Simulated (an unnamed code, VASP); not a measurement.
# Y4I: VASP beside the unnamed code

Contents of INCAR:

```
PREC = Accurate
ENCUT = 520
EDIFF = 1E-6
ISMEAR = 0
SIGMA = 0.1
LREAL = False
LASPH = True
NELM = 80
ALGO = Normal
ISIF = 2
LWAVE = False
LCHARG = False
GGA = PE
NBANDS = 34
```

Contents of KPOINTS:

```
regular mesh
0
Gamma
  4 4 4
```

File POSCAR:

```
Y4I
1.0
    5.3182435700      0.0000000000      0.0000000000
    0.0000000000      5.3182435700      0.0000000000
    0.0000000000      0.0000000000      5.3182435700
Y I
4 1
Direct
    0.0000000000      0.5000000000      0.5000000000
    0.5000000000      0.0000000000      0.5000000000
    0.5000000000      0.5000000000      0.0000000000
    0.0000000000      0.0000000000      0.0000000000
    0.5000000000      0.5000000000      0.5000000000
```

Input for the unnamed code:

```yaml
crystal:
  lattice:
    - [5.31824357, 0.0, 0.0]
    - [0.0, 5.31824357, 0.0]
    - [0.0, 0.0, 5.31824357]
  atoms:
    - { symbol: "Y", position: [0.0, 0.5, 0.5] }
    - { symbol: "Y", position: [0.5, 0.0, 0.5] }
    - { symbol: "Y", position: [0.5, 0.5, 0.0] }
    - { symbol: "Y", position: [0.0, 0.0, 0.0] }
    - { symbol: I, position: [0.5, 0.5, 0.5] }
basis:
  ecutwfc: 420
kpoints:
  mp_grid: { grid: [4, 4, 4] }
hamiltonian:
  xc: pbe
scf:
  occupations: { method: gaussian, width: 0.1 }
  lower_state_search: "off"
output:
  forces: true
  stress: true
  eigenvalues: true
```

Alike in both runs: task single point; functional PBE; k mesh 4 × 4 × 4; occupations gaussian, width 0.1 eV; no spin polarisation.

```csv
,VASP,unnamed code
version,VASP 6.6.1,unnamed code
potentials or method,"VASP PAW PBE potentials, release 64 (Y_sv, I)","scalar-relativistic, plane waves, PAW"
plane-wave cutoff (eV),520,420
valence electrons in the cell,51,61
```

VASP gave:

- gap on the k mesh at the Fermi level (eV): none
- pressure (GPa): 12.9

Q: Which values does the unnamed code return?

A: gap on the k mesh at the Fermi level (eV): none; pressure (GPa): 13.0.

A gap of «none» marks a metal or a gap that the smearing closes. The functional is the same, so the differences come from potentials, cutoffs and numerics. VASP's potentials hold 51 valence electrons a cell and the unnamed code's 61, so a difference there can come from the potentials and not from the codes.

Neither program's run includes spin-orbit coupling.

Cost of the runs:

|  | VASP | unnamed code |
| --- | --- | --- |
| wall time | not given | 7.7 s |
| run on | 1 core | 1 thread |
| processor | AMD EPYC 7R43 (Zen 3) | Intel Xeon at 2.5 GHz (Skylake/Cascade Lake) |
| launch command | `mpirun -np 1 vasp_std > vasp.out` | `dft run input.yaml --threads 1 --pin off --max-ram 2560MiB --backend cpu --events-out ev --progress --plain --runs-dir out` |

Each time is that of a single run on a host shared with other jobs, which can slow it. A run may also have computed things that aren't shown. The unnamed code was a development build. These times show the scale of the cost.
